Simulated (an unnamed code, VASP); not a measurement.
**PtSO: VASP beside the unnamed code**

```
Pt O S
1.0
     3.34291    0.00000    0.00000
    -1.67146    2.89505    0.00000
     0.00000    0.00000   29.10783
Pt O S
1 1 1
Cartesian
  0.0000 0.0000 9.0788
  0.0000 1.9300 10.0434
  1.6715 0.9650 7.8778
```

Alike in both runs: task single point; functional PBE; k mesh 6 × 6 × 1; non-collinear spin, spin-orbit coupling.

|  | VASP | unnamed code |
| --- | --- | --- |
| version | VASP 6.6.1 | unnamed code |
| potentials or method | VASP PAW PBE potentials, release 64 (Pt, O, S) | plane waves, PAW |
| plane-wave cutoff (eV) | 520 | 420 |
| occupations | gaussian, width 0.01 eV | fixed |
| valence electrons in the cell | 22 | 30 |

|  | VASP | unnamed code | unnamed code less VASP |
| --- | --- | --- | --- |
| net moment per atom (μB) | 0.00 | 0.00 | 0.000 |

VASP's potentials hold 22 valence electrons a cell and the unnamed code's 30, so a difference there can come from the potentials and not from the codes. The unnamed code's warnings: optics gap not shown off mesh.

The k mesh is coarse, so the values compare programs but aren't converged.

Cost of the runs:

|  | VASP | unnamed code |
| --- | --- | --- |
| wall time | not given | 15 s |
| run on | 1 core | 2 threads |
| processor | Intel Xeon Platinum 8488C (Sapphire Rapids) | AMD EPYC 7R13 (Zen 3) |
| GPUs | none | 1 NVIDIA H100 GPU |
| launch command | `mpirun -np 1 vasp_ncl > vasp.out` | not recorded |

Each time is that of a single run on a shared host, so it is rough. A run may also have computed things that aren't shown. The unnamed code was a development build. These times show the scale of the cost.
